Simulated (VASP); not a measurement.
Wanted: the native input for a VASP 6.6.1 run.

```
Task                   : single point
Functional             : LDA
Potentials or basis    : VASP PAW LDA potentials, release 64 (Ba_sv, Zn, N)
Cutoff                 : 520 eV
k mesh                 : 2 × 2 × 2
Occupations            : gaussian, width 0.1 eV
Spin                   : no spin polarisation
Dipole correction      : no
Further INCAR settings : LREAL = Auto; ALGO = Normal; EDIFF = 1e-07; NBANDS = 94
```

The structure of Ba7Zn4N8 (a cell with a defect) lies in POSCAR:

```
Ba7Zn4N8
1.0
    0.0000000000      8.2478060000     -0.0000003200
    8.2478060000      0.0000000000     -0.0000003200
    2.0619512500      2.0619512500     -6.4833271600
Ba Zn N
7 4 8
Direct
    0.1633469250      0.1643087565      0.3347665237
    0.3259351533      0.3264835415      0.6946857192
    0.3565816840      0.8154103713      0.6536257573
    0.6748028466      0.1711073183      0.3011584455
    0.8124554169      0.3607207374      0.6518283777
    1.1717915487      0.6750218623      0.3011849257
    0.8227522010      0.8237231259      0.7033572980
    0.0023114913     -0.0001591051      0.0177333330
    0.0081186014      0.4973426448     -0.0164929455
    0.4975455568      0.0092729180     -0.0162114543
    0.4845235652      0.4855628719      0.0374177770
    0.0668260094      0.0585394421      0.7428255340
    0.3973644105      0.3979811806      0.3108998969
    0.0728106379      0.5739784636      0.7047179142
    0.4138477277      0.9529398208      0.2584596645
    0.5763773165      0.0740912540      0.7051106136
    0.9520444009      0.4153950180      0.2582386360
    0.5613131101      0.5629756128      0.7647592845
    0.9458556001      0.9475491414      0.2940493896
```

These files were run (other wordings do the same):

INCAR

```
SYSTEM = Ba7Zn4N8
ALGO = Normal
EDIFF = 1E-7
ENCUT = 520
ISIF = 2
ISMEAR = 0
LASPH = .TRUE.
LCHARG = .FALSE.
LREAL = Auto
LWAVE = .FALSE.
NBANDS = 94
NELM = 60
PREC = Accurate
SIGMA = 0.1
```

KPOINTS

```
k-points
0
G
  2 2 2
  0 0 0
```

Potentials or basis: VASP PAW LDA potentials, release 64 (Ba_sv, Zn, N).

Run with:

```sh
$ cat potpaw_LDA.64/Ba_sv/POTCAR potpaw_LDA.64/Zn/POTCAR potpaw_LDA.64/N/POTCAR > POTCAR
$ mpirun -np 1 vasp_std > vasp.out
```

It gave:

- Pressure: -1.9 GPa
- Largest force: 0.239 eV/Å
- Band gap on the k mesh: zero (bands 79 and 80 overlap by 0.13 eV)

Caveat: the k points lie up to 0.48 Å⁻¹ apart; spin-orbit coupling is left out, which moves the levels of the heavy elements.

It took 26 min on 1 thread of AMD EPYC 7R43 64-Core Processor (Zen 3), on a shared host, peak memory 0.46 GiB.
